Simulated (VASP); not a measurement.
# Re (P6_3/mmc) in VASP: a series of runs

Re is run at these levels: RPBE; tasks: single point.

Program: VASP 6.6.1. These are calculated values, not measurements. Logs are shortened: lines on timing, memory, paths and dates and some standing lists are left out, and cuts for length are marked.

## Step 1: The cell of the first run

It takes space group P6_3/mmc (No. 194, hexagonal). The conventional cell has a = 2.749 Å, b = 2.749 Å, c = 4.435 Å, α = 90.00°, β = 90.00°, γ = 120.00°. Within 3.6 Å of Re (site symmetry -6m2) lie 12 Re at 2.73 to 2.75 Å.

## Step 2: Single point, RPBE (14.51 Å³/atom)

The input, INCAR:

```
PREC = Accurate ; ENCUT = 520
EDIFF = 1E-7 ; ISMEAR = -1
SIGMA = 0.1 ; LREAL = F
LASPH = T ; NELM = 80
ALGO = Normal ; ISIF = 2
LWAVE = F ; LCHARG = T
GGA = RP ; LELF = T
LVHAR = T ; NBANDS = 14
```

The input, KPOINTS:

```
regular mesh
0
Gamma
  21 21 12
```

The input, POSCAR:

```
Re
1.0
    2.7487302083      0.0000000000      0.0000000000
   -1.3743651042      2.3804701885      0.0000000000
    0.0000000000      0.0000000000      4.4349496122
Re
2
Direct
    0.3333333333      0.6666666667      0.2500000000
    0.6666666667      0.3333333333      0.7500000000
```

Potentials or basis: VASP PAW PBE potentials, release 64 (Re).

The run is started by

```sh
$ cat potpaw_PBE.64/Re/POTCAR > POTCAR
$ mpirun -np 1 vasp_std > vasp.out
```

OUTCAR:

```text
PREC = Accurate
   ENCUT = 520
   EDIFF = 1E-7
   ISMEAR = -1
   LREAL = F
   LASPH = T
   NELM = 80
   ISIF = 2
   GGA = RP

 ion  position               nearest neighbor table
   1  0.333  0.667  0.250-   2 2.73   2 2.73   2 2.73   2 2.73   2 2.73   2 2.73
   2  0.667  0.333  0.750-   1 2.73   1 2.73   1 2.73   1 2.73   1 2.73   1 2.73

  LATTYP: Found a hexagonal cell.
 ALAT       =     2.7487302083
 C/A-ratio  =     1.6134539500

  Lattice vectors:

 A1 = (   2.7487302083,   0.0000000000,   0.0000000000)
 A2 = (  -1.3743651042,   2.3804701885,   0.0000000000)
 A3 = (   0.0000000000,   0.0000000000,   4.4349496122)

Analysis of symmetry for initial positions (statically):
=====================================================================
 Subroutine PRICEL returns:
 Original cell was already a primitive cell.

 Routine SETGRP: Setting up the symmetry group for a
 hexagonal supercell.

 Subroutine GETGRP returns: Found 24 space group operations
 (whereof 12 operations were pure point group operations)
 out of a pool of 24 trial point group operations.

The static configuration has the point symmetry D_3d.
 The point group associated with its full space group is D_6h.

Analysis of symmetry for dynamics (positions and initial velocities):
=====================================================================
 Subroutine PRICEL returns:
 Original cell was already a primitive cell.

 Routine SETGRP: Setting up the symmetry group for a
 hexagonal supercell.

 Subroutine GETGRP returns: Found 24 space group operations
 (whereof 12 operations were pure point group operations)
 out of a pool of 24 trial point group operations.

The dynamic configuration has the point symmetry D_3d.
 The point group associated with its full space group is D_6h.

 Subroutine INISYM returns: Found 24 space group operations
 (whereof 12 operations are pure point group operations),
 and found     1 'primitive' translations

----------------------------------------------------------------------------------------

                                     Primitive cell

  volume of cell :      29.0191

  direct lattice vectors                    reciprocal lattice vectors
     2.748730208  0.000000000  0.000000000     0.363804348  0.210042538  0.000000000
    -1.374365104  2.380470188  0.000000000     0.000000000  0.420085076  0.000000000
     0.000000000  0.000000000  4.434949612     0.000000000  0.000000000  0.225481705

  length of vectors
     2.748730208  2.748730208  4.434949612     0.420085076  0.420085076  0.225481705

  position of ions in fractional coordinates (direct lattice)
     0.333333333  0.666666667  0.250000000
     0.666666667  0.333333333  0.750000000

  ion indices of the primitive-cell ions
   primitive index   ion index
                 1           1
                 2           2

----------------------------------------------------------------------------------------

 KPOINTS: regular mesh

Automatic generation of k-mesh.
 Grid dimensions read from file:
 generate k-points for:   21   21   12

 Generating k-lattice:

  Cartesian coordinates                     Fractional coordinates (reciprocal lattice)
     0.017324017  0.010002026  0.000000000     0.047619048  0.000000000  0.000000000
     0.000000000  0.020004051  0.000000000     0.000000000  0.047619048  0.000000000
     0.000000000  0.000000000  0.018790142     0.000000000  0.000000000  0.083333333

  Length of vectors
     0.020004051  0.020004051  0.018790142

  Shift w.r.t. Gamma in fractional coordinates (k-lattice)
     0.000000000  0.000000000  0.000000000

 Subroutine IBZKPT returns following result:
 ===========================================

 Found    336 irreducible k-points:

 Following reciprocal coordinates:
            Coordinates               Weight
  0.000000  0.000000  0.000000      1.000000
  0.047619  0.000000  0.000000      6.000000
  0.095238 -0.000000  0.000000      6.000000
  0.142857 -0.000000  0.000000      6.000000
  0.190476 -0.000000  0.000000      6.000000
  0.238095  0.000000  0.000000      6.000000
[... 16 lines left out ...]
  0.142857  0.095238  0.000000     12.000000
  0.190476  0.095238  0.000000     12.000000
 [... further k-points ...]
   k-points           NKPTS =    336   k-points in BZ     NKDIM =    336   number of bands    NBANDS=     14
   number of dos      NEDOS =    301   number of ions     NIONS =      2
   total plane-waves  NPLWV =  14400
   dimension x,y,z NGX =    20 NGY =   20 NGZ =   36
   dimension x,y,z NGXF=    40 NGYF=   40 NGZF=   72
   ions per type =               2
   NGX,Y,Z   is equivalent  to a cutoff of  12.10, 12.10, 13.49 a.u.
   NGXF,Y,Z  is equivalent  to a cutoff of  24.19, 24.19, 26.99 a.u.
 SYSTEM =  unknown system
   PREC   = accura    normal or accurate (medium, high low for compatibility)
   ISTART =      0    job   : 0-new  1-cont  2-samecut
   ICHARG =      2    charge: 1-file 2-atom 10-const
   ISPIN  =      1    spin polarized calculation?
   LNONCOLLINEAR =      F non collinear calculations
   LSORBIT =      F    spin-orbit coupling
   LASPH  =      T    aspherical Exc in radial PAW
   ENCUT  =  520.0 eV  38.22 Ry    6.18 a.u.   5.11  5.11  8.25*2*pi/ulx,y,z
   NELM   =     80;   NELMIN=  2; NELMDL= -5     # of ELM steps
   EDIFF  = 0.1E-06   stopping-criterion for ELM
   LREAL  =      F    real-space projection
   EDIFFG = 0.1E-05   stopping-criterion for IOM
   NSW    =      0    number of steps for IOM
   IBRION =     -1    ionic relax: 0-MD 1-quasi-New 2-CG
   NFREE  =      0    steps in history (QN), initial steepest desc. (CG)
   ISIF   =      2    stress and relaxation
   ISYM   =      2    0-nonsym 1-usesym 2-fastsym
   POTIM  = 0.5000    time-step for ionic-motion
   TEBEG  =    0.0;   TEEND  =   0.0 temperature during run
   PSTRESS=    0.0 pullay stress
   NELECT =      14.0000    total number of electrons
   NUPDOWN=      -1.0000    fix difference up-down
   EMIN   =  10.00;   EMAX   =-10.00  energy-range for DOS
   EFERMI =   0.00;   METHOD = LEGACY
   ISMEAR =    -1;   SIGMA  =   0.10  broadening in eV -4-tet -1-fermi 0-gaus
   EFERMI_NEDOS =   21; number of points for ismear=-14 and -15
   IALGO  =     38    algorithm
   IMIX   =      4    mixing-type and parameters
     AMIX     =   0.40;   BMIX     =  1.00
     AMIX_MAG =   1.60;   BMIX_MAG =  1.00
  volume/ion in A,a.u.               =      14.51        97.92
  Fermi-wavevector in a.u.,A,eV,Ry     =   1.283974  2.426360 22.430428  1.648590
  Thomas-Fermi vector in A             =   2.416195
   LORBIT       =      0    0 simple, 1 ext, 2 COOP (PROOUT), +10 PAW based schemes
   GGA     = RP    functional components
   LHFCALC =     F    Hartree Fock is set to
   AEXX    =    0.0000 exact exchange contribution
   IVDW    =     0    specifies the selected vdW correction
   LEPSILON=     F    determine dielectric tensor
   LRPA    =     F    only Hartree local field effects (RPA)
 non-spin polarized calculation
  energy-cutoff  :      520.00
  volume of cell :       29.02
 maximum number of plane-waves:       793
   NGX = 11   NGY = 11   NGZ = 17

 number of electron      14.0000001 magnetization

 Free energy of the ion-electron system (eV)
  ---------------------------------------------------
  ext. energy  EPLUGINS =         0.00000000
  ---------------------------------------------------
  free energy    TOTEN  =       -23.61070530 eV

  energy without entropy =      -23.55730379  energy(sigma->0) =      -23.58400455

 E-fermi :   8.1397     XC(G=0): -13.7819

 val. band max:        8.1394955673   @ k =   0.3333   0.1905   0.4167
 cond. band min:       8.1421120446   @ k =   0.1429  -0.0000   0.0833
 fundamental gap:      0.0026164773
 Fermi energy:         8.1396823053

 k-point     1 :       0.0000    0.0000    0.0000
  band No.  band energies     occupation
      1      -1.8198      2.00000
      2       1.4167      2.00000
      3       6.5234      2.00000
      4       6.5234      2.00000
      5       6.5402      2.00000
      6       7.3817      1.99898
      7       7.3817      1.99898
      8       8.3236      0.27420
      9       8.3236      0.27420
     10       8.7766      0.00342
     11      11.5674      0.00000
     12      11.5674      0.00000
     13      18.3714      0.00000
     14      22.2531      0.00000

 k-point     2 :       0.0476    0.0000    0.0000
  band No.  band energies     occupation
      1      -1.7250      2.00000
      2       1.5063      2.00000
      3       6.2117      2.00000
      4       6.6102      2.00000
      5       6.8191      2.00000
      6       7.3117      1.99949
      7       7.4639      1.99768
      8       8.1508      0.94442
      9       8.2481      0.50527
     10       8.4971      0.05453
     11      11.6197      0.00000
     12      12.0238      0.00000
     13      18.3705      0.00000
     14      22.4673      0.00000

 k-point     3 :       0.0952   -0.0000    0.0000
  band No.  band energies     occupation
      1      -1.4464      2.00000
      2       1.7627      2.00000
      3       5.8431      2.00000
      4       6.8684      1.99999
      5       7.0349      1.99997
      6       7.2022      1.99983
      7       7.4270      1.99839
      8       7.7076      1.97378
      9       8.0436      1.44646
     10       8.2597      0.46297
     11      11.7559      0.00000
     12      13.0043      0.00000
     13      18.3487      0.00000
     14      23.0747      0.00000
[... 324 lines left out ...]
 k-point    23 :       0.1429    0.0952    0.0000
  band No.  band energies     occupation
      1      -0.1784      2.00000
      2       2.7862      2.00000
      3       4.8812      2.00000
      4       5.4808      2.00000
      5       6.5026      2.00000
      6       6.9215      1.99999
      7       7.8784      1.86338
      8       8.0606      1.37589
      9       8.2152      0.63959
     10       9.0737      0.00018
     11      12.0525      0.00000
     12      15.8789      0.00000
     13      18.0506      0.00000
     14      24.7175      0.00000

 k-point    24 :       0.1905    0.0952    0.0000
  band No.  band energies     occupation
      1       0.4732      2.00000
      2       3.0904      2.00000
      3       4.6988      2.00000
      4       4.7825      2.00000
      5       6.3586      2.00000
      6       6.6229      2.00000
      7       7.8238      1.91852
      8       8.3308      0.25760
      9       8.9669      0.00051
     10       9.8280      0.00000
     11      12.1564      0.00000
     12      17.0401      0.00000
     13      17.8555      0.00000
     14      23.7070      0.00000

 [... further k-points ...]

------------------------ aborting loop because EDIFF is reached ----------------------------------------

  FORCE on cell =-STRESS in cart. coord.  units (eV):
  Direction    XX          YY          ZZ          XY          YZ          ZX
  --------------------------------------------------------------------------------------
  -------------------------------------------------------------------------------------
  Total        2.7633984      2.7633984      2.7857678     -0.0000000     -0.0000000     -0.0000000
  in kB      152.5704861    152.5704861    153.8055275     -0.0000000     -0.0000000     -0.0000000
  external PRESSURE =     152.9821666 kB  Pullay stress =       0.0000000 kB

 VOLUME and BASIS-vectors are now :
 -----------------------------------------------------------------------------
  energy-cutoff  :      520.00
  volume of cell :       29.02
      direct lattice vectors                 reciprocal lattice vectors
     2.748730208  0.000000000  0.000000000     0.363804348  0.210042538  0.000000000
    -1.374365104  2.380470188  0.000000000     0.000000000  0.420085076  0.000000000
     0.000000000  0.000000000  4.434949612     0.000000000  0.000000000  0.225481705

 POSITION                                       TOTAL-FORCE (eV/Angst)
 -----------------------------------------------------------------------------------
     -0.00000      1.58698      1.10874         0.000000     -0.000000      0.000000
      1.37437      0.79349      3.32621        -0.000000      0.000000      0.000000
 -----------------------------------------------------------------------------------
    total drift:                               -0.000000      0.000000     -0.000000

  FREE ENERGIE OF THE ION-ELECTRON SYSTEM (eV)
  ---------------------------------------------------
  free  energy   TOTEN  =       -23.6107053028 eV

  energy  without entropy=      -23.5573037872  energy(sigma->0) =      -23.58400455
```

Wall time 3.8 min (1 thread of AMD EPYC 7R13, shared host); peak memory 0.24 GiB.

What came out:

```
Free energy            : -23.6107 eV
Pressure               : 15.3 GPa
Band gap on the k mesh : zero (bands 7 and 8 overlap by 3.31 eV)
```

Levels at points of the mesh, in eV from the Fermi level:
```tsv
k point	band 5	band 6	band 7	band 8	band 9	band 10
(0.00, 0.00, 0.00)	-1.60	-0.76	-0.76	0.18	0.18	0.64
(0.00, 0.00, 0.50)	-1.75	-1.75	-1.75	-1.75	2.60	2.60
```

Caveat: the cell stands under pressure; the PAW data sets were made with another functional, which shifts forces and pressure a little; spin-orbit coupling is left out, which moves the levels of the heavy elements.

(Continued in part 2 of 3.)
